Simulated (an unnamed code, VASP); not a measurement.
One calculation of TaBi2O5, two programs

```xyz
16
Lattice="2.0103 -6.2338 0.0000 2.0103 6.2338 0.0000 0.0000 0.0000 10.6840" Properties=species:S:1:pos:R:3 pbc="T T T"
Ta    2.0103    4.2861    8.0130
Ta    2.0103   -4.2861    2.6710
Bi    2.0103   -4.5256    6.3206
Bi    2.0103   -4.5256    9.7055
Bi    2.0103    4.5256    4.3634
Bi    2.0103    4.5256    0.9786
O     2.0103    5.5662    6.5925
O     2.0103    5.5662    9.4336
O     2.0103    2.7962    9.5353
O     2.0103    2.7962    6.4908
O     2.0103   -5.5662    4.0916
O     2.0103   -5.5662    1.2504
O     2.0103   -2.7962    4.1932
O     2.0103   -2.7962    1.1488
O     2.0103    2.2698    2.6710
O     2.0103   -2.2698    8.0130
```

Alike in both runs: functional PBE; k mesh 4 × 4 × 2; occupations gaussian, width 0.1 eV; no spin polarisation.

The unnamed code relaxed the structure, and its values are those at the end. VASP's run is a single point on that final structure, the one shown.

|  | VASP | unnamed code |
| --- | --- | --- |
| version | VASP 6.6.1 | unnamed code |
| potentials or method | VASP PAW PBE potentials, release 64 (Ta_pv, Bi_d, O) | scalar-relativistic, plane waves, PAW |
| plane-wave cutoff (eV) | 600 | 420 |
| valence electrons in the cell | 142 | 146 |

|  | VASP | unnamed code | unnamed code less VASP |
| --- | --- | --- | --- |
| gap on the k mesh at the Fermi level (eV) | none | none | - |
| pressure (GPa) | 0.3 | 0.1 | -0.16 |
| rms of the force components (eV/Å) | 0.043 | 0.017 | -0.0267 |

A gap of «none» marks a metal or a gap that the smearing closes. The functional is the same, so the differences come from potentials, cutoffs and numerics. VASP's potentials hold 142 valence electrons a cell and the unnamed code's 146, so a difference there can come from the potentials and not from the codes.

The k mesh is coarse, so the values compare programs but aren't converged. Neither program's run includes spin-orbit coupling.

Run times:

- unnamed code: 239 s of wall time on 1 thread of an Intel Xeon Platinum 8259CL (Skylake/Cascade Lake), started by `dft run input.yaml --threads 1 --pin off --max-ram 2560MiB --backend cpu --events-out ev --progress --plain --runs-dir out`.

Each time is that of a single run on a shared host, so it is rough. The unnamed code's time covers its whole relaxation, of 8 steps. The unnamed code was a development build. These times show the scale of the cost.
